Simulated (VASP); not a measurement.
Wanted: the native input for a VASP 6.6.1 run.

| Item | Value |
| --- | --- |
| Task | relaxation of cell and atoms |
| Functional | PBE |
| Potentials or basis | VASP PAW PBE potentials, release 64 (W_sv, S) |
| Cutoff | 500 eV |
| k mesh | 3 × 3 × 3 |
| Occupations | gaussian, width 0.15 eV |
| Spin | no spin polarisation |
| Dipole correction | no |
| Further INCAR settings | ALGO = Normal; EDIFF = 1e-07; IBRION = 2; EDIFFG = -0.08; NSW = 36; ISIF = 3 |

The structure of WS3 lies in POSCAR:

```
WS3
1.0
    4.4345611400      0.0000000000      0.0000000000
    0.0000000000      4.4345611400      0.0000000000
    0.0000000000      0.0000000000      4.4345611400
W S
1 3
Direct
    0.0000000000      0.0000000000      0.0000000000
    0.0000000000      0.5000000000      0.5000000000
    0.5000000000      0.5000000000      0.0000000000
    0.5000000000      0.0000000000      0.5000000000
```

The cell was built from a structure type or drawn by symmetry, and may not be a known phase.

One way to write it, as run:

INCAR

```
  ALGO = Normal
  EDIFF = 1E-7
  EDIFFG = -0.08
  ENCUT = 500
  GGA = PE
  GGA_COMPAT = F
  IBRION = 2
  ISIF = 3
  ISMEAR = 0
  LASPH = T
  LCHARG = F
  LREAL = F
  LWAVE = F
  NELM = 120
  NELMIN = 4
  NSW = 36
  PREC = Accurate
  SIGMA = 0.15
```

KPOINTS

```
k-points
0
Gamma
  3 3 3
```

Potentials or basis: VASP PAW PBE potentials, release 64 (W_sv, S).

Launch:

```console
$ cat potpaw_PBE.64/W_sv/POTCAR potpaw_PBE.64/S/POTCAR > POTCAR
$ mpirun -np 1 vasp_std > vasp.out
```

It gave:

```json
{"Relaxed volume": "15.10 Å³/atom", "Relaxed cell": "a = 3.924 Å, b = 3.924 Å, c = 3.924 Å, α = 90.00°, β = 90.00°, γ = 90.00°", "Space group after relaxing (to 0.1 Å)": "Pm-3m (No. 221)", "Energy gained by relaxing": "607.1 meV/atom", "Ionic steps": "3", "Pressure after relaxing": "-0.1 GPa", "Band gap on the k mesh": "zero (bands 16 and 17 overlap by 1.19 eV)"}
```

Caveat: the k points lie up to 0.53 Å⁻¹ apart in the final cell, too coarse for converged energies and pressures of a metal; the volume moved by over 15 % at a fixed basis, so the end points are rough; spin-orbit coupling is left out, which moves the levels of the heavy elements.

Wall time 37 s on 1 thread of Intel Xeon 8259CL, with other jobs on the host, peak memory 0.19 GiB.
